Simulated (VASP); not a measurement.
Write the native input for VASP 6.6.1 that does the following.

```
Task                   : single point
Functional             : PBE
Dispersion             : D3(BJ)
Potentials or basis    : VASP PAW PBE potentials, release 64 (Pb_d, Se)
Cutoff                 : 520 eV
k mesh                 : 10 × 10 × 10
Occupations            : gaussian, width 0.03 eV
Spin                   : no spin polarisation
Dipole correction      : no
Further INCAR settings : ALGO = Normal; EDIFF = 1e-06; NBANDS = 17
```

The structure of PbSe lies in POSCAR:

```
PbSe
1.0
   -0.2530347053      3.2357771410      3.0670873374
    3.2357771410     -0.2530347053      3.0670873374
    2.9827424356      2.9827424356      0.0000000000
Pb Se
1 1
Direct
    0.0000000000      0.0000000000      0.0000000000
    0.5000000000      0.5000000000      0.5000000000
```

One way to write it, as run:

INCAR

```
SYSTEM = PbSe
PREC = Accurate
ENCUT = 520
EDIFF = 1E-6
ISMEAR = 0
SIGMA = 0.03
LREAL = .FALSE.
LASPH = .TRUE.
NELM = 80
ALGO = Normal
ISIF = 2
LWAVE = .FALSE.
LCHARG = .TRUE.
GGA = PE
IVDW = 12
LELF = .TRUE.
LVHAR = .TRUE.
NBANDS = 17
```

KPOINTS

```
regular mesh
0
G
  10 10 10
  0 0 0
```

Potentials or basis: VASP PAW PBE potentials, release 64 (Pb_d, Se).

Command:

```bash
$ cat potpaw_PBE.64/Pb_d/POTCAR potpaw_PBE.64/Se/POTCAR > POTCAR
$ mpirun -np 1 vasp_std > vasp.out
```

It gave:

| Item | Value |
| --- | --- |
| Pressure | -1.9 GPa |
| Band gap on the k mesh | zero (bands 10 and 11 overlap by 0.09 eV) |
| Dispersion energy per atom | -0.340 eV |

Caveat: semilocal functionals underestimate gaps, and a narrow one can read as zero; spin-orbit coupling is left out, which moves the levels of the heavy elements.

It took 62 s on 1 thread of Intel(R) Xeon(R) 6975P-C (Granite Rapids), with other jobs on the host, peak memory 0.34 GiB.
